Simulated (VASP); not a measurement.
# ZnO in VASP: notebook

ZnO is run at these levels: LDA; tasks: single point.

All numbers are computed with VASP 6.6.1; they aren't measurements. Logs are shortened: lines on timing, memory, paths and dates and some standing lists are left out, and cuts for length are marked.

### 1 The cell of the first run

The cell holds a slab with vacuum, 2 atoms: a = 3.197 Å, b = 3.197 Å, c = 28.000 Å, α = 90.00°, β = 90.00°, γ = 120.00°.

### 2 Single point, LDA

The input, INCAR:

```
  PREC = Accurate
  ENCUT = 520
  EDIFF = 1E-6
  ISMEAR = 0
  SIGMA = 0.02
  LREAL = F
  LASPH = T
  NELM = 120
  ALGO = Normal
  ISIF = 2
  LWAVE = F
  LCHARG = F
  LDIPOL = T
  IDIPOL = 3
  DIPOL = 0.5 0.5 0.500
  NBANDS = 16
  GGA_COMPAT = F
  NELMDL = -8
```

The input, KPOINTS:

```
Automatic mesh
0
Gamma
  12 12 1
```

The input, POSCAR:

```
ZnO
1.0
    3.1968598263      0.0000000000      0.0000000000
   -1.5984299132      2.7685618219      0.0000000000
    0.0000000000      0.0000000000     28.0000000000
Zn O
1 1
Direct
    0.3333333333      0.6666666667      0.5000000495
    0.6666666667      0.3333333333      0.4999999505
```

Potentials or basis: VASP PAW LDA potentials, release 64 (Zn, O).

On the command line:

```bash
$ cat potpaw_LDA.64/Zn/POTCAR potpaw_LDA.64/O/POTCAR > POTCAR
$ mpirun -np 1 vasp_std > vasp.out
```

OUTCAR:

```text
PREC = Accurate
   ENCUT = 520
   EDIFF = 1E-6
   ISMEAR = 0
   LREAL = F
   LASPH = T
   NELM = 120
   ISIF = 2
   NELMDL = -8

 ion  position               nearest neighbor table
   1  0.333  0.667  0.500-   2 1.85   2 1.85   2 1.85
   2  0.667  0.333  0.500-   1 1.85   1 1.85   1 1.85

  LATTYP: Found a hexagonal cell.
 ALAT       =     3.1968598263
 C/A-ratio  =     8.7585948466

  Lattice vectors:

 A1 = (   3.1968598263,   0.0000000000,   0.0000000000)
 A2 = (  -1.5984299132,   2.7685618219,   0.0000000000)
 A3 = (   0.0000000000,   0.0000000000,  28.0000000000)

Analysis of symmetry for initial positions (statically):
=====================================================================
 Subroutine PRICEL returns:
 Original cell was already a primitive cell.

 Routine SETGRP: Setting up the symmetry group for a
 hexagonal supercell.

 Subroutine GETGRP returns: Found 12 space group operations
 (whereof 12 operations were pure point group operations)
 out of a pool of 24 trial point group operations.

The static configuration has the point symmetry D_3h.

Analysis of symmetry for dynamics (positions and initial velocities):
=====================================================================
 Subroutine PRICEL returns:
 Original cell was already a primitive cell.

 Routine SETGRP: Setting up the symmetry group for a
 hexagonal supercell.

 Subroutine GETGRP returns: Found 12 space group operations
 (whereof 12 operations were pure point group operations)
 out of a pool of 24 trial point group operations.

The dynamic configuration has the point symmetry D_3h.

 Subroutine INISYM returns: Found 12 space group operations
 (whereof 12 operations are pure point group operations),
 and found     1 'primitive' translations

----------------------------------------------------------------------------------------

                                     Primitive cell

  volume of cell :     247.8197

  direct lattice vectors                    reciprocal lattice vectors
     3.196859826  0.000000000  0.000000000     0.312806959  0.180599182  0.000000000
    -1.598429913  2.768561822  0.000000000     0.000000000  0.361198364  0.000000000
     0.000000000  0.000000000 28.000000000     0.000000000  0.000000000  0.035714286

  length of vectors
     3.196859826  3.196859826 28.000000000     0.361198364  0.361198364  0.035714286

  position of ions in fractional coordinates (direct lattice)
     0.333333333  0.666666667  0.500000050
     0.666666667  0.333333333  0.499999950

  ion indices of the primitive-cell ions
   primitive index   ion index
                 1           1
                 2           2

----------------------------------------------------------------------------------------

 KPOINTS: Automatic mesh

Automatic generation of k-mesh.
 Grid dimensions read from file:
 generate k-points for:   12   12    1

 Generating k-lattice:

  Cartesian coordinates                     Fractional coordinates (reciprocal lattice)
     0.026067247  0.015049932  0.000000000     0.083333333  0.000000000  0.000000000
     0.000000000  0.030099864  0.000000000     0.000000000  0.083333333  0.000000000
     0.000000000  0.000000000  0.035714286     0.000000000  0.000000000  1.000000000

  Length of vectors
     0.030099864  0.030099864  0.035714286

  Shift w.r.t. Gamma in fractional coordinates (k-lattice)
     0.000000000  0.000000000  0.000000000

 Subroutine IBZKPT returns following result:
 ===========================================

 Found     19 irreducible k-points:

 Following reciprocal coordinates:
            Coordinates               Weight
  0.000000  0.000000  0.000000      1.000000
  0.083333 -0.000000  0.000000      6.000000
  0.166667 -0.000000  0.000000      6.000000
  0.250000 -0.000000  0.000000      6.000000
  0.333333 -0.000000  0.000000      6.000000
  0.416667  0.000000  0.000000      6.000000
[... 11 lines left out ...]
  0.333333  0.250000  0.000000     12.000000
  0.333333  0.333333  0.000000      2.000000
   k-points           NKPTS =     19   k-points in BZ     NKDIM =     19   number of bands    NBANDS=     16
   number of dos      NEDOS =    301   number of ions     NIONS =      2
   total plane-waves  NPLWV = 120960
   dimension x,y,z NGX =    24 NGY =   24 NGZ =  210
   dimension x,y,z NGXF=    48 NGYF=   48 NGZF=  420
   ions per type =               1   1
   NGX,Y,Z   is equivalent  to a cutoff of  12.48, 12.48, 12.47 a.u.
   NGXF,Y,Z  is equivalent  to a cutoff of  24.96, 24.96, 24.94 a.u.
 SYSTEM =  unknown system
   PREC   = accura    normal or accurate (medium, high low for compatibility)
   ISTART =      0    job   : 0-new  1-cont  2-samecut
   ICHARG =      2    charge: 1-file 2-atom 10-const
   ISPIN  =      1    spin polarized calculation?
   LNONCOLLINEAR =      F non collinear calculations
   LSORBIT =      F    spin-orbit coupling
   LASPH  =      T    aspherical Exc in radial PAW
   ENCUT  =  520.0 eV  38.22 Ry    6.18 a.u.   5.94  5.94 52.06*2*pi/ulx,y,z
   NELM   =    120;   NELMIN=  2; NELMDL= -8     # of ELM steps
   EDIFF  = 0.1E-05   stopping-criterion for ELM
   LREAL  =      F    real-space projection
   EDIFFG = 0.1E-04   stopping-criterion for IOM
   NSW    =      0    number of steps for IOM
   IBRION =     -1    ionic relax: 0-MD 1-quasi-New 2-CG
   NFREE  =      0    steps in history (QN), initial steepest desc. (CG)
   ISIF   =      2    stress and relaxation
   ISYM   =      2    0-nonsym 1-usesym 2-fastsym
   POTIM  = 0.5000    time-step for ionic-motion
   TEBEG  =    0.0;   TEEND  =   0.0 temperature during run
   PSTRESS=    0.0 pullay stress
   NELECT =      18.0000    total number of electrons
   NUPDOWN=      -1.0000    fix difference up-down
   EMIN   =  10.00;   EMAX   =-10.00  energy-range for DOS
   EFERMI =   0.00;   METHOD = LEGACY
   ISMEAR =     0;   SIGMA  =   0.02  broadening in eV -4-tet -1-fermi 0-gaus
   EFERMI_NEDOS =   21; number of points for ismear=-14 and -15
   IALGO  =     38    algorithm
   IMIX   =      4    mixing-type and parameters
     AMIX     =   0.40;   BMIX     =  1.00
     AMIX_MAG =   1.60;   BMIX_MAG =  1.00
  volume/ion in A,a.u.               =     123.91       836.18
  Fermi-wavevector in a.u.,A,eV,Ry     =   0.683052  1.290781  6.347933  0.466560
  Thomas-Fermi vector in A             =   1.762304
   LORBIT       =      0    0 simple, 1 ext, 2 COOP (PROOUT), +10 PAW based schemes
   GGA     = CA    functional components
   LHFCALC =     F    Hartree Fock is set to
   AEXX    =    0.0000 exact exchange contribution
   IVDW    =     0    specifies the selected vdW correction
   LEPSILON=     F    determine dielectric tensor
   LRPA    =     F    only Hartree local field effects (RPA)
 non-spin polarized calculation
 Gauss-broadening in eV      SIGMA  =   0.02
  energy-cutoff  :      520.00
  volume of cell :      247.82
 maximum number of plane-waves:      6726
 NGX is ok and might be reduce to    24
   NGX = 11   NGY = 11   NGZ =105

 dipolmoment           0.000000      0.000000     -0.000000 electrons x Angstroem

 number of electron      17.9999998 magnetization

 dipolmoment           0.000000      0.000000      0.000002 electrons x Angstroem

 Free energy of the ion-electron system (eV)
  ---------------------------------------------------
  ext. energy  EPLUGINS =         0.00000000
  ---------------------------------------------------
  free energy    TOTEN  =        -9.85356346 eV

  energy without entropy =       -9.85356346  energy(sigma->0) =       -9.85356346

 E-fermi :  -4.6507     XC(G=0):  -1.5385

 val. band max:       -4.7493370133   @ k =   0.0000   0.0000   0.0000
 cond. band min:      -3.0660801154   @ k =   0.0000   0.0000   0.0000
 fundamental gap:      1.6832568979
 Fermi energy:        -4.6507405006

 k-point     1 :       0.0000    0.0000    0.0000
  band No.  band energies     occupation
      1     -22.5143      2.00000
      2     -11.4270      2.00000
      3     -11.4270      2.00000
      4      -9.7609      2.00000
      5      -9.7260      2.00000
      6      -9.7260      2.00000
[... 8 lines left out ...]
     15       1.6489      0.00000
     16       1.6848      0.00000

 k-point     2 :       0.0833   -0.0000    0.0000
  band No.  band energies     occupation
      1     -22.4759      2.00000
      2     -11.4463      2.00000
      3     -11.3742      2.00000
      4      -9.7996      2.00000
      5      -9.7510      2.00000
      6      -9.7294      2.00000
[... 8 lines left out ...]
     15       1.7932      0.00000
     16       1.8043      0.00000

 k-point     3 :       0.1667   -0.0000    0.0000
  band No.  band energies     occupation
      1     -22.3697      2.00000
      2     -11.4835      2.00000
      3     -11.2213      2.00000
      4      -9.9638      2.00000
      5      -9.7386      2.00000
      6      -9.7247      2.00000
[... 8 lines left out ...]
     15       2.1637      0.00000
     16       2.2216      0.00000

 k-point     4 :       0.2500   -0.0000    0.0000
  band No.  band energies     occupation
      1     -22.2212      2.00000
      2     -11.4908      2.00000
      3     -10.9878      2.00000
      4     -10.1360      2.00000
      5      -9.7512      2.00000
      6      -9.6895      2.00000
[... 8 lines left out ...]
     15       2.7662      0.00000
     16       2.9180      0.00000
[... 229 lines left out ...]
 k-point    17 :       0.2500    0.2500    0.0000
  band No.  band energies     occupation
      1     -21.9160      2.00000
      2     -11.1760      2.00000
      3     -10.3336      2.00000
      4     -10.2868      2.00000
      5      -9.8399      2.00000
      6      -9.5824      2.00000
[... 8 lines left out ...]
     15       4.6621      0.00000
     16       4.9037      0.00000

 k-point    18 :       0.3333    0.2500    0.0000
  band No.  band energies     occupation
      1     -21.8595      2.00000
      2     -11.0122      2.00000
      3     -10.3540      2.00000
      4     -10.0834      2.00000
      5      -9.8648      2.00000
      6      -9.4330      2.00000
[... 8 lines left out ...]
     15       5.7817      0.00000
     16       5.8341      0.00000

 k-point    19 :       0.3333    0.3333    0.0000
  band No.  band energies     occupation
      1     -21.8394      2.00000
      2     -10.9269      2.00000
      3     -10.3529      2.00000
      4     -10.0038      2.00000
      5      -9.8832      2.00000
      6      -9.0282      2.00000
[... 8 lines left out ...]
     15       6.4804      0.00000
     16       7.0815      0.00000

------------------------ aborting loop because EDIFF is reached ----------------------------------------

 vacuum level on the upper side and lower side of the slab       (xc-potential included)        -0.008        -0.008

  FORCE on cell =-STRESS in cart. coord.  units (eV):
  Direction    XX          YY          ZZ          XY          YZ          ZX
  --------------------------------------------------------------------------------------
  -------------------------------------------------------------------------------------
  Total        0.3100506      0.3100506     -0.0218024     -0.0000000      0.0000000      0.0000000
  in kB        2.0045056      2.0045056     -0.1409544     -0.0000000      0.0000000      0.0000000
  external PRESSURE =       1.2893523 kB  Pullay stress =       0.0000000 kB

 VOLUME and BASIS-vectors are now :
 -----------------------------------------------------------------------------
  energy-cutoff  :      520.00
  volume of cell :      247.82
      direct lattice vectors                 reciprocal lattice vectors
     3.196859826  0.000000000  0.000000000     0.312806959  0.180599182  0.000000000
    -1.598429913  2.768561822  0.000000000     0.000000000  0.361198364  0.000000000
     0.000000000  0.000000000 28.000000000     0.000000000  0.000000000  0.035714286

 POSITION                                       TOTAL-FORCE (eV/Angst)
 -----------------------------------------------------------------------------------
     -0.00000      1.84571     14.00000         0.000000      0.000000      0.000000
      1.59843      0.92285     14.00000        -0.000000      0.000000      0.000000
 -----------------------------------------------------------------------------------
    total drift:                                0.000003     -0.000002      0.001833

  FREE ENERGIE OF THE ION-ELECTRON SYSTEM (eV)
  ---------------------------------------------------
  free  energy   TOTEN  =        -9.8535634631 eV

  energy  without entropy=       -9.8535634631  energy(sigma->0) =       -9.85356346

 vacuum level on the upper side and lower side of the slab         0.611         0.611
```

It took 2.9 min on 1 thread of Intel Xeon (Emerald Rapids), shared host; peak memory 0.3 GiB.

What came out:

```
Free energy            : -9.8536 eV
Band gap on the k mesh : 1.68 eV
```

### 3 Single point, LDA

The input, INCAR:

```
PREC     = Accurate       # precision mode
ENCUT    = 520            # plane-wave cutoff, eV
EDIFF    = 1E-6           # SCF threshold, eV
ISMEAR   = 0              # smearing method
SIGMA    = 0.02           # smearing width, eV
LREAL    = False          # projectors in reciprocal space
LASPH    = True           # aspherical terms in the spheres
NELM     = 120            # most SCF steps
ALGO     = Normal         # electronic algorithm
ISIF     = 2              # what is computed and relaxed
LWAVE    = False          # write WAVECAR
LCHARG   = False          # write CHGCAR
LDIPOL   = True         
IDIPOL   = 3            
DIPOL    = 0.5 0.5 0.500
NBANDS   = 16             # bands
GGA_COMPAT= False        
NELMDL   = -8
```

The input, KPOINTS:

```
regular mesh
0
Gamma
  12 12 1
```

The input, POSCAR:

```
ZnO
1.0
    3.1968598263      0.0000000000      0.0000000000
   -1.5984299132      2.7685618219      0.0000000000
    0.0000000000      0.0000000000     28.0000000000
Zn O
1 1
Direct
    0.3333333333      0.6666666667      0.5000000000
    0.6666666667      0.3333333333      0.5000000000
```

Potentials or basis: VASP PAW LDA potentials, release 64 (Zn, O).

On the command line:

```bash
$ cat potpaw_LDA.64/Zn/POTCAR potpaw_LDA.64/O/POTCAR > POTCAR
$ mpirun -np 1 vasp_std > vasp.out
```

It took 94 s on 1 thread of Intel Xeon 8481C, shared host; peak memory 0.3 GiB.

The run converged. Its results:

```
Free energy            : -9.8536 eV
Band gap on the k mesh : 1.68 eV
```

Levels at points of the mesh, in eV from the valence-band top:
```
           k point  band 7  band 8  band 9  band 10  band 11  band 12
(0.00, 0.00, 0.00)   -3.03    0.00    0.00     1.68     4.51     5.31
(0.50, 0.00, 0.00)   -3.97   -2.11   -1.13     6.09     6.23     7.79
```
